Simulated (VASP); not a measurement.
A run of VASP 6.6.1 is set up as follows.

The input INCAR:

```
SYSTEM = BaPb
PREC     = Accurate       ! precision mode
ENCUT    = 500            ! plane-wave cutoff, eV
EDIFF    = 1E-6           ! SCF threshold, eV
ISMEAR   = 0              ! smearing method
SIGMA    = 0.122          ! smearing width, eV
LREAL    = .FALSE.        ! projectors in reciprocal space
LASPH    = .TRUE.         ! aspherical terms in the spheres
NELM     = 120            ! most SCF steps
ALGO     = Normal         ! electronic algorithm
ISIF     = 2              ! what is computed and relaxed
LWAVE    = .FALSE.        ! write WAVECAR
LCHARG   = .TRUE.         ! write CHGCAR
LELF     = .TRUE.         ! ELF
LVHAR    = .TRUE.       
NBANDS   = 19             ! bands
GGA_COMPAT= .FALSE.
```

KPOINTS

```
regular mesh
0
G
  5 5 5
  0 0 0
```

The input POSCAR:

```
BaPb
1.0
    0.0000000000      3.3428830000      3.3428830000
    3.3428830000      0.0000000000      3.3428830000
    3.3428830000      3.3428830000      0.0000000000
Pb Ba
1 1
Direct
    0.0000000000      0.0000000000      0.0000000000
    0.5000000000      0.5000000000      0.5000000000
```

Potentials or basis: VASP PAW LDA potentials, release 64 (Pb_d, Ba_sv).

Run with:

```bash
$ cat potpaw_LDA.64/Pb_d/POTCAR potpaw_LDA.64/Ba_sv/POTCAR > POTCAR
$ mpirun -np 1 vasp_std > vasp.out
```

(1) What does it give for the pressure?

(2) Estimate the band gap on the k mesh.

## Answers

(1) 4.7 GPa.

(2) zero (bands 12 and 13 overlap by 2.37 eV).

Caveat: the cell stands under pressure; spin-orbit coupling is left out, which moves the levels of the heavy elements.

Timing: the LDA single point behind this (2 atoms in its input) took 27 s of wall time on one MPI rank of Intel Xeon (Emerald Rapids). The host was shared with other jobs, which can slow a run.
